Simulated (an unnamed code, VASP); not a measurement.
One calculation of Be2CdS2, two programs

INCAR

```
  PREC = Accurate
  ENCUT = 600
  EDIFF = 1E-6
  ISMEAR = 0
  SIGMA = 0.1
  LREAL = F
  LASPH = T
  NELM = 100
  ALGO = Normal
  ISIF = 3
  LWAVE = F
  LCHARG = F
  GGA = PE
  IBRION = 2
  NSW = 100
  EDIFFG = -0.01
```

KPOINTS

```
regular mesh
0
Gamma
  12 12 4
```

Contents of POSCAR:

```
Be2CdS2
1.0
    2.9764535329     -1.7160526361      0.0000000000
    2.9764535329      1.7160526361      0.0000000000
   -1.3190595240      0.0000000000     10.2679324735
Be Cd S
2 1 2
Direct
    0.1836168328      0.1836168328      0.5770961158
    0.8163831672      0.8163831672      0.4229038842
    0.5000000000      0.5000000000      0.0000000000
    0.1361744654      0.1361744654      0.3625859583
    0.8638255346      0.8638255346      0.6374140417
```

Input for the unnamed code:

```yaml
crystal:
  lattice:
    - [2.9764535329, -1.7160526361, 0.0]
    - [2.9764535329, 1.7160526361, 0.0]
    - [-1.319059524, 0.0, 10.2679324735]
  atoms:
    - { symbol: Be, position: [0.1836168328, 0.1836168328, 0.5770961158] }
    - { symbol: Be, position: [0.8163831672, 0.8163831672, 0.4229038842] }
    - { symbol: Cd, position: [0.5, 0.5, 0.0] }
    - { symbol: S, position: [0.1361744654, 0.1361744654, 0.3625859583] }
    - { symbol: S, position: [0.8638255346, 0.8638255346, 0.6374140417] }
basis:
  ecutwfc: 420
kpoints:
  mp_grid: { grid: [12, 12, 4] }
hamiltonian:
  xc: pbe
scf:
  occupations: { method: gaussian, width: 0.1 }
output:
  forces: true
  stress: true
  eigenvalues: true
  write_density: true
  write_potential: true
  elf: true
  volumetric_format: npy
relax:
  adjacent_minimum: "off"
  f_tol: 0.01
  max_steps: 80
  cell: { stress_tol: 0.05 }
```

Change from the starting cell: species swapped into the Li2CuO2 type (C2/m, No. 12).

Alike in both runs: task relaxation of cell and atoms; functional PBE; k mesh 12 × 12 × 4; occupations gaussian, width 0.1 eV; no spin polarisation.

|  | VASP | unnamed code |
| --- | --- | --- |
| version | VASP 6.6.1 | unnamed code |
| potentials or method | VASP PAW PBE potentials, release 64 (Be, Cd, S) | scalar-relativistic, plane waves, PAW |
| plane-wave cutoff (eV) | 600 | 420 |
| valence electrons in the cell | 28 | 36 |

The unnamed code gave:

- gap on the k mesh at the Fermi level, each at its own relaxed structure (eV): none
- relaxed volume (Å³/atom): 21.17
- relaxed length of the cell vector where the two differ most in proportion (Å): 10.352

Problem. Estimate VASP's values.

Solution. gap on the k mesh at the Fermi level, each at its own relaxed structure (eV): none; relaxed volume (Å³/atom): 21.14; relaxed length of the cell vector where the two differ most in proportion (Å): 10.345.

A gap of «none» marks a metal or a gap that the smearing closes. VASP's potentials hold 28 valence electrons a cell and the unnamed code's 36, so a difference there can come from the potentials and not from the codes.

Time and hardware:

- unnamed code: 270 s of wall time on 1 thread of an AMD EPYC (Zen 3), started by `dft run input.yaml --threads 1 --pin off --max-ram 2560MiB --backend cpu --events-out ev --progress --plain --runs-dir out`.

Each run was timed once on a shared host, so it is rough. The unnamed code's time covers its whole relaxation, of 5 steps. The unnamed code was a development build. These times show the scale of the cost.
